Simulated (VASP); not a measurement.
Si8HO16 (a cell with a defect): single point with PBE+D4

System: Si8HO16 (a cell with a defect).

```
CELL_PARAMETERS angstrom
9.96400 0.00000 0.00000
0.00000 9.96400 0.00000
0.00000 0.00000 6.96300
ATOMIC_POSITIONS crystal
Si 0.15064 0.15064 0.00000
Si 0.09746 0.39876 0.26402
Si 0.35273 0.35273 0.50000
Si 0.39876 0.09746 0.73598
Si 0.14649 0.64039 0.99624
Si 0.09443 0.89087 0.23908
Si 0.34223 0.83913 0.49565
Si 0.40250 0.59485 0.75809
Si 0.64039 0.14649 0.00376
Si 0.59485 0.40250 0.24191
Si 0.83913 0.34223 0.50435
Si 0.89087 0.09443 0.76092
Si 0.65611 0.65611 0.00000
Si 0.59560 0.90056 0.25588
Si 0.84841 0.84841 0.50000
Si 0.90056 0.59560 0.74412
O 0.12873 0.04215 0.16963
O 0.19571 0.37983 0.44874
O 0.39292 0.43921 0.68970
O 0.30018 0.13752 0.91192
O 0.37983 0.19571 0.55126
O 0.43921 0.39292 0.31030
O 0.13752 0.30018 0.08808
O 0.04215 0.12873 0.83037
O 0.10803 0.55148 0.18408
O 0.18881 0.84939 0.41958
O 0.36918 0.94401 0.67011
O 0.30410 0.62053 0.94129
O 0.36328 0.68792 0.57553
O 0.44182 0.86675 0.31541
O 0.11832 0.79597 0.05267
O 0.05757 0.60258 0.80767
O 0.60258 0.05757 0.19233
O 0.68792 0.36328 0.42447
O 0.86675 0.44182 0.68459
O 0.79597 0.11832 0.94733
O 0.84939 0.18881 0.58042
O 0.94401 0.36918 0.32989
O 0.62053 0.30410 0.05871
O 0.55148 0.10803 0.81592
O 0.62610 0.55624 0.17917
O 0.69214 0.87200 0.44015
O 0.88413 0.93967 0.68728
O 0.81005 0.63800 0.92851
O 0.87200 0.69214 0.55985
O 0.93967 0.88413 0.31272
O 0.63800 0.81005 0.07149
O 0.55624 0.62610 0.82083
H 0.11976 0.12478 0.56515
H 0.12478 0.11976 0.43485
```

```yaml
Program: VASP 6.6.1
Task: single point
Functional: PBE
Dispersion: D4
Potentials_or_basis: VASP PAW PBE potentials, release 64 (Si, O, H)
Cutoff: 520 eV
k_mesh: 1 × 1 × 2
Occupations: gaussian, width 0.02 eV
Spin: no spin polarisation
Dipole_correction: no
Further_INCAR_settings: LREAL = Auto; ALGO = Normal; EDIFF = 1e-06; NBANDS = 160
```

```json
{
 "Pressure": "0.2 GPa",
 "Largest force": "3.408 eV/Å",
 "Band gap on the k mesh": "5.69 eV",
 "Dispersion energy per atom": "-0.146 eV"
}
```

Forces in eV/Å, atoms in the order of the input:
```
Si   0.114  0.114  0.000
Si  -0.033  0.056  0.073
Si  -0.036 -0.036  0.000
Si   0.056 -0.033 -0.073
Si   0.037  0.011 -0.016
Si  -0.065 -0.065  0.062
Si  -0.048 -0.040  0.011
Si   0.032 -0.046  0.006
Si   0.011  0.037  0.016
Si  -0.046  0.032 -0.006
Si  -0.040 -0.048 -0.011
Si  -0.065 -0.065 -0.062
Si   0.040  0.040  0.000
Si  -0.023  0.039  0.002
Si  -0.036 -0.036  0.000
Si   0.039 -0.023 -0.002
O    0.004  0.009 -0.050
O    0.011  0.038 -0.015
O    0.001  0.004  0.003
O   -0.029 -0.005  0.010
O    0.038  0.011  0.015
O    0.004  0.001 -0.003
O   -0.005 -0.029 -0.010
O    0.009  0.004  0.050
O    0.005  0.005 -0.010
O   -0.002 -0.015 -0.028
O    0.006 -0.005  0.001
O   -0.003  0.001  0.000
O    0.004  0.002  0.003
O    0.003  0.000  0.002
O    0.000  0.022  0.004
O    0.001  0.003  0.003
O    0.003  0.001 -0.003
O    0.002  0.004 -0.003
O    0.000  0.003 -0.002
O    0.022  0.000 -0.004
O   -0.015 -0.002  0.028
O   -0.005  0.006 -0.001
O    0.001 -0.003  0.000
O    0.005  0.005  0.010
O    0.001  0.000 -0.004
O    0.001 -0.001  0.000
O    0.001  0.006  0.011
O    0.001  0.000 -0.008
O   -0.001  0.001  0.000
O    0.006  0.001 -0.011
O    0.000  0.001  0.008
O    0.000  0.001  0.004
H    0.185 -0.191 -3.398
H   -0.191  0.185  3.398
```

Stress tensor (GPa, compression positive):
```
 0.49  0.07 -0.09
 0.07  0.49  0.09
-0.09  0.09 -0.39
```

Levels at points of the mesh, in eV from the valence-band top:
```
           k point  band 127  band 128  band 129  band 130  band 131  band 132
(0.00, 0.00, 0.00)     -0.38     -0.14     -0.07      5.69      7.52      7.56
(0.00, 0.00, 0.50)     -0.20     -0.20      0.00      6.73      6.97      7.65
```

Run time: 13 min on 1 thread of Oxide Virtual Turin-like Processor, on a shared host, peak memory 0.71 GiB.

Caveat: the k points lie up to 0.63 Å⁻¹ apart.
